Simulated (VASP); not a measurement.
# Mg (P6_3/mmc) in VASP: elastic constants with LDA

Aim: the elastic constants of Mg with LDA.

All numbers are computed with VASP 6.6.1; they aren't measurements. Logs are shortened: lines on timing, memory, paths and dates and some standing lists are left out, and cuts for length are marked.

**1. The cell of the first run**

Symmetry: P6_3/mmc, No. 194, hexagonal system. Conventional cell: a = 3.140 Å, b = 3.140 Å, c = 5.067 Å, α = 90.00°, β = 90.00°, γ = 120.00°. Within 4.1 Å of Mg (site symmetry -6m2) lie 12 Mg at 3.12 to 3.14 Å.

**2. Elastic constants, LDA**

File INCAR:

```
SYSTEM = Mg
ALGO = Normal
EDIFF = 1E-8
ENCUT = 600
IBRION = 6
ISIF = 3
ISMEAR = -1
LASPH = .TRUE.
LCHARG = .TRUE.
LREAL = .FALSE.
LWAVE = .FALSE.
NELM = 100
NFREE = 2
NSW = 1
POTIM = 0.015
PREC = Accurate
SIGMA = 0.1
```

File KPOINTS:

```
k-points
0
G
  16 16 8
  0 0 0
```

File POSCAR:

```
Mg
1.0
    3.1400480623      0.0000000000      0.0000000000
   -1.5700240311      2.7193613910      0.0000000000
    0.0000000000      0.0000000000      5.0670972776
Mg
2
Direct
    0.3333333333      0.6666666667      0.2500000000
    0.6666666667      0.3333333333      0.7500000000
```

Potentials or basis: VASP PAW LDA potentials, release 64 (Mg).

Launch:

```console
$ cat potpaw_LDA.64/Mg/POTCAR > POTCAR
$ mpirun -np 1 vasp_std > vasp.out
```

OUTCAR:

```text
SYSTEM = Mg
   EDIFF = 1E-8
   ENCUT = 600
   IBRION = 6
   ISIF = 3
   ISMEAR = -1
   LASPH = .TRUE.
   LREAL = .FALSE.
   NELM = 100
   NFREE = 2
   NSW = 1
   POTIM = 0.015
   PREC = Accurate

 ion  position               nearest neighbor table
   1  0.333  0.667  0.250-   2 3.12   2 3.12   2 3.12   2 3.12   2 3.12   2 3.12
   2  0.667  0.333  0.750-   1 3.12   1 3.12   1 3.12   1 3.12   1 3.12   1 3.12

  LATTYP: Found a hexagonal cell.
 ALAT       =     3.1400480623
 C/A-ratio  =     1.6137005476

  Lattice vectors:

 A1 = (   3.1400480623,   0.0000000000,   0.0000000000)
 A2 = (  -1.5700240311,   2.7193613910,   0.0000000000)
 A3 = (   0.0000000000,   0.0000000000,   5.0670972776)

Analysis of symmetry for initial positions (statically):
=====================================================================
 Subroutine PRICEL returns:
 Original cell was already a primitive cell.

 Routine SETGRP: Setting up the symmetry group for a
 hexagonal supercell.

 Subroutine GETGRP returns: Found 24 space group operations
 (whereof 12 operations were pure point group operations)
 out of a pool of 24 trial point group operations.

The static configuration has the point symmetry D_3d.
 The point group associated with its full space group is D_6h.

Analysis of symmetry for dynamics (positions and initial velocities):
=====================================================================
 Subroutine PRICEL returns:
 Original cell was already a primitive cell.

 Routine SETGRP: Setting up the symmetry group for a
 hexagonal supercell.

 Subroutine GETGRP returns: Found 24 space group operations
 (whereof 12 operations were pure point group operations)
 out of a pool of 24 trial point group operations.

The dynamic configuration has the point symmetry D_3d.
 The point group associated with its full space group is D_6h.

 Subroutine INISYM returns: Found 24 space group operations
 (whereof 12 operations are pure point group operations),
 and found     1 'primitive' translations

----------------------------------------------------------------------------------------

                                     Primitive cell

  volume of cell :      43.2676

  direct lattice vectors                    reciprocal lattice vectors
     3.140048062  0.000000000  0.000000000     0.318466463  0.183866698  0.000000000
    -1.570024031  2.719361391  0.000000000     0.000000000  0.367733396  0.000000000
     0.000000000  0.000000000  5.067097278     0.000000000  0.000000000  0.197351648

  length of vectors
     3.140048062  3.140048062  5.067097278     0.367733396  0.367733396  0.197351648

  position of ions in fractional coordinates (direct lattice)
     0.333333333  0.666666667  0.250000000
     0.666666667  0.333333333  0.750000000

  ion indices of the primitive-cell ions
   primitive index   ion index
                 1           1
                 2           2

----------------------------------------------------------------------------------------

 KPOINTS: k-points

Automatic generation of k-mesh.
 Grid dimensions read from file:
 generate k-points for:   16   16    8

[... 112 lines left out ...]
  energy without entropy =       -3.60211875  energy(sigma->0) =       -3.61648277

------------------------ aborting loop because EDIFF is reached ----------------------------------------

  FORCE on cell =-STRESS in cart. coord.  units (eV):
  Direction    XX          YY          ZZ          XY          YZ          ZX
  --------------------------------------------------------------------------------------
  -------------------------------------------------------------------------------------
  Total       -0.0830106     -0.0830106     -0.0972822     -0.0000000      0.0000000      0.0000000
  in kB       -3.0738441     -3.0738441     -3.6023132     -0.0000000      0.0000000      0.0000000
  external PRESSURE =      -3.2500005 kB  Pullay stress =       0.0000000 kB
[... 89 lines left out ...]
  FREE ENERGIE OF THE ION-ELECTRON SYSTEM (eV)
  ---------------------------------------------------
  free  energy   TOTEN  =        -3.6300613852 eV

  energy  without entropy=       -3.6015724590  energy(sigma->0) =       -3.61581692

[... ionic steps 4 to 14 ...]

--------------------------------------- Ionic step       15  -------------------------------------------

 number of electron       4.0000000 magnetization

------------------------ aborting loop because EDIFF is reached ----------------------------------------
[... 67 lines left out ...]
--------------------------------------- Ionic step       17  -------------------------------------------

 number of electron       4.0000000 magnetization

 Free energy of the ion-electron system (eV)
  ---------------------------------------------------
  ext. energy  EPLUGINS =         0.00000000
  ---------------------------------------------------
  free energy    TOTEN  =        -3.63051089 eV

  energy without entropy =       -3.60178763  energy(sigma->0) =       -3.61614926

 E-fermi :   2.7973     XC(G=0):  -8.8729

 val. band max:        2.7843123690   @ k =  -0.0000   0.4375   0.2500
 cond. band min:       2.8044110084   @ k =   0.3125   0.3125   0.2500
 fundamental gap:      0.0200986395
 Fermi energy:         2.7973493111

 k-point     1 :       0.0000    0.0000    0.0000
  band No.  band energies     occupation
      1      -4.3940      2.00000
      2       1.0687      2.00000
      3       1.5689      1.99999
      4      13.9593      0.00000
      5      13.9593      0.00000
      6      14.1094      0.00000
[... 199 lines left out ...]
 k-point    24 :       0.2500    0.1875    0.0000
  band No.  band energies     occupation
      1      -1.4955      2.00000
      2       3.7402      0.00016
      3       3.8337      0.00006
      4       4.9080      0.00000
      5       6.1061      0.00000
      6       9.5183      0.00000

 [... further k-points ...]

------------------------ aborting loop because EDIFF is reached ----------------------------------------

  FORCE on cell =-STRESS in cart. coord.  units (eV):
  Direction    XX          YY          ZZ          XY          YZ          ZX
  --------------------------------------------------------------------------------------
  -------------------------------------------------------------------------------------
  Total       -0.0824146     -0.0824146     -0.0956107     -0.0000000     -0.0000000      0.0000000
  in kB       -3.0517731     -3.0517731     -3.5404192     -0.0000000     -0.0000000      0.0000000
  external PRESSURE =      -3.2146551 kB  Pullay stress =       0.0000000 kB
[... 17 lines left out ...]
  FREE ENERGIE OF THE ION-ELECTRON SYSTEM (eV)
  ---------------------------------------------------
  free  energy   TOTEN  =        -3.6305108877 eV

  energy  without entropy=       -3.6017876333  energy(sigma->0) =       -3.61614926

 INTERNAL STRAIN TENSORS FROM STRAINED CELLS
 ============================================

 INTERNAL STRAIN TENSOR FOR ION    1 for displacements in x,y,z  (eV/Angst):
          X           Y           Z          XY          YZ          ZX
  --------------------------------------------------------------------------------
  x    -0.00000     0.00000    -0.00000    -0.88133     0.00000    -0.00000
  y    -0.86866     0.88256     0.00000     0.00000     0.00000    -0.00000
  z     0.00000     0.00000     0.00000     0.00000     0.00609     0.00000

 INTERNAL STRAIN TENSORS FROM DISPLACED ATOMS
 ============================================

 INTERNAL STRAIN TENSOR FOR ION    1 for displacements in x,y,z  (eV/Angst):
          X           Y           Z          XY          YZ          ZX
  --------------------------------------------------------------------------------
  x    -0.00000     0.00000     0.00000    -0.88003     0.00000     0.00000
  y    -0.88003     0.88003    -0.00000     0.00000     0.00000     0.00000
  z     0.00000    -0.00000     0.00000     0.00000    -0.00000     0.00000

 INTERNAL STRAIN TENSOR FOR ION    2 for displacements in x,y,z  (eV/Angst):
          X           Y           Z          XY          YZ          ZX
  --------------------------------------------------------------------------------
  x     0.00000    -0.00000    -0.00000     0.88003     0.00000     0.00000
  y     0.88003    -0.88003     0.00000    -0.00000     0.00000     0.00000
  z    -0.00000     0.00000    -0.00000    -0.00000     0.00000    -0.00000

 Eigenvectors and eigenvalues of the dynamical matrix
 ----------------------------------------------------

   1 f  =    7.750059 THz    48.695055 2PiTHz  258.514132 cm-1    32.051653 meV
             X         Y         Z           dx          dy          dz
     -0.000000  1.812908  1.266774    -0.000000    0.000000    0.707107
      1.570024  0.906454  3.800323     0.000000    0.000000   -0.707107
[... 16 lines left out ...]
   5 f  =    0.000000 THz     0.000000 2PiTHz    0.000001 cm-1     0.000000 meV
             X         Y         Z           dx          dy          dz
     -0.000000  1.812908  1.266774     0.606470   -0.184390    0.313359
      1.570024  0.906454  3.800323     0.606470   -0.184390    0.313359

   6 f/i=    0.000000 THz     0.000000 2PiTHz    0.000001 cm-1     0.000000 meV
             X         Y         Z           dx          dy          dz
     -0.000000  1.812908  1.266774    -0.308769   -0.582983    0.254543
      1.570024  0.906454  3.800323    -0.308769   -0.582983    0.254543

--------------------------------------------------------------------------------------------------------

 ELASTIC MODULI CONTR FROM IONIC RELAXATION (kBar)
 Direction    XX          YY          ZZ          XY          YZ          ZX
 --------------------------------------------------------------------------------
 XX         -37.4109     37.4109     -0.0000     -0.0000      0.0000     -0.0000
 YY          37.4109    -37.4109      0.0000     -0.0000     -0.0000      0.0000
 ZZ          -0.0000      0.0000     -0.0000      0.0000      0.0000     -0.0000
 XY          -0.0000     -0.0000      0.0000    -37.4109     -0.0000      0.0000
 YZ           0.0000     -0.0000      0.0000     -0.0000     -0.0000      0.0000
 ZX          -0.0000      0.0000     -0.0000      0.0000      0.0000     -0.0000
 --------------------------------------------------------------------------------

 TOTAL ELASTIC MODULI (kBar)
 Direction    XX          YY          ZZ          XY          YZ          ZX
 --------------------------------------------------------------------------------
 XX         609.8339    340.3862    250.5750      0.0000      0.0000     -0.0000
 YY         340.3862    609.8339    250.5750      0.0000      0.0000      0.0000
 ZZ         250.5750    250.5750    681.5767      0.0000      0.0000     -0.0000
 XY           0.0000      0.0000      0.0000    134.7239     -0.0000      0.0000
 YZ           0.0000      0.0000      0.0000     -0.0000    186.8277      0.0000
 ZX          -0.0000     -0.0000     -0.0000      0.0000      0.0000    186.8277
 --------------------------------------------------------------------------------
```

Wall time 16 min (1 thread of AMD EPYC 7R13, shared host); peak memory 0.47 GiB.

What came out:

| Property | Result |
| --- | --- |
| Voigt bulk modulus | 40 GPa |
| Highest phonon frequency at Γ | 259 cm⁻¹ |

Phonon frequencies in cm⁻¹ (negative: imaginary):
```tsv
q point	frequencies
(0.000, 0.000, 0.000)	0 0 0 131 131 259
```

Elastic tensor in Voigt notation (GPa, in the Cartesian axes of the cell as first typed):
```
61 34 25  0  0  0
34 61 25  0  0  0
25 25 68  0  0  0
 0  0  0 19  0  0
 0  0  0  0 19  0
 0  0  0  0  0 13
```

Clamped-ion elastic tensor (GPa):
```
64 30 25  0  0  0
30 64 25  0  0  0
25 25 68  0  0  0
 0  0  0 19  0  0
 0  0  0  0 19  0
 0  0  0  0  0 17
```

Note on the elastic constants: the cell is under a tension of 0.32 GPa (a pressure of −0.32 GPa), the mean of the first three numbers on OUTCAR's first "in kB" line. By the convention of its IBRION = 6 tables, VASP leaves the pressure out of the nine constants of the upper-left block (C11, C12, …, C33). The slopes of stress against strain, which give the moduli and decide stability, include it. So 0.32 GPa was taken from those nine, and the others, such as C44, are unchanged. The table in the OUTCAR excerpt is as VASP printed it.
